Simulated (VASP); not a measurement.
## CdTe (e600): single point with PBEsol

The system is CdTe (e600).

```
Cd Te
1.0
     0.05560    3.25220    3.25220
     3.25220    0.05560    3.25220
     3.25220    3.25220    0.05560
Cd Te
1 1
Direct
  0.00176 0.00176 0.00176
  0.24824 0.24824 0.24824
```

This cell differs from its parent crystal: strained cell.

```
Program                : VASP 6.6.1
Task                   : single point
Functional             : PBEsol
Potentials or basis    : VASP PAW PBE potentials, release 64 (Cd, Te)
Cutoff                 : 500 eV
k mesh                 : 6 × 6 × 6
Occupations            : gaussian, width 0.02 eV
Spin                   : no spin polarisation
Dipole correction      : no
Further INCAR settings : ALGO = Normal; EDIFF = 1e-06; NBANDS = 16
```

```json
{
  "Pressure": "1.0 GPa",
  "Band gap on the k mesh": "0.65 eV, direct"
}
```

Stress tensor (GPa, compression positive):
```
 1.00 -0.35 -0.35
-0.35  1.00 -0.35
-0.35 -0.35  1.00
```

Levels at points of the mesh, in eV from the valence-band top:
```csv
k point,band 7,band 8,band 9,band 10,band 11,band 12
"(0.00, 0.00, 0.00)",-0.15,0.00,0.00,0.65,4.34,4.57
"(0.50, 0.00, 0.00)",-4.59,-0.94,-0.82,1.63,5.02,5.05
"(0.50, 0.50, 0.00)",-4.47,-2.06,-1.91,2.33,2.61,8.67
"(0.50, 0.50, 0.50)",-4.67,-0.77,-0.77,1.88,5.19,5.19
```

It took 45 s on 1 thread of Intel Xeon 8259CL (shared host), peak memory 0.22 GiB.

Caveat: the cell differs from its parent crystal (strained cell); the PAW data sets were made with another functional, which shifts forces and pressure a little; spin-orbit coupling is left out, which moves the levels of the heavy elements.
